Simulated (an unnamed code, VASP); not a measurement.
One calculation of GaSn4S3, two programs

```
Ga Sn S
1.0
     4.10976    0.00000    0.00000
     0.00000    4.10976    0.00000
     0.00000    0.00000   24.27913
Ga Sn S
2 8 6
Cartesian
  0.0000 2.0549 1.4182
  2.0549 0.0000 22.8610
  0.0000 2.0549 10.7274
  0.0000 2.0549 4.4755
  0.0000 2.0549 22.8138
  0.0000 2.0549 16.9252
  2.0549 0.0000 19.8037
  2.0549 0.0000 13.5518
  2.0549 0.0000 7.3539
  2.0549 0.0000 1.4654
  0.0000 2.0549 7.1352
  0.0000 2.0549 19.5937
  0.0000 2.0549 13.3646
  2.0549 0.0000 17.1439
  2.0549 0.0000 4.6854
  2.0549 0.0000 10.9145
```

Alike in both runs: functional PBE; k mesh 8 × 8 × 2; occupations gaussian, width 0.1 eV; no spin polarisation.

The unnamed code relaxed the structure, and its values are those at the end. VASP's run is a single point on that final structure, the one shown.

|  | VASP | unnamed code |
| --- | --- | --- |
| version | VASP 6.6.1 | unnamed code |
| potentials or method | VASP PAW PBE potentials, release 64 (Ga_d, Sn_d, S) | scalar-relativistic, plane waves, PAW |
| plane-wave cutoff (eV) | 520 | 420 |
| valence electrons in the cell | 174 | 174 |

```tsv
	VASP	unnamed code	unnamed code less VASP
gap on the k mesh at the Fermi level (eV)	none	none	-
pressure (GPa)	-0.1	0.0	+0.05
rms of the force components (eV/Å)	0.006	0.002	-0.0034
```

A gap of «none» marks a metal or a gap that the smearing closes.

Cost of the runs:

- unnamed code: 7.8 min of wall time on 1 thread of an Intel Xeon 6975P-C (Granite Rapids), started by `dft run input.yaml --threads 1 --pin off --max-ram 2560MiB --backend cpu --events-out ev --progress --plain --runs-dir out`.

Each run was timed once on a shared host, so it is rough. The unnamed code's time covers its whole relaxation, of 6 steps. The unnamed code was a development build. These times show the scale of the cost.
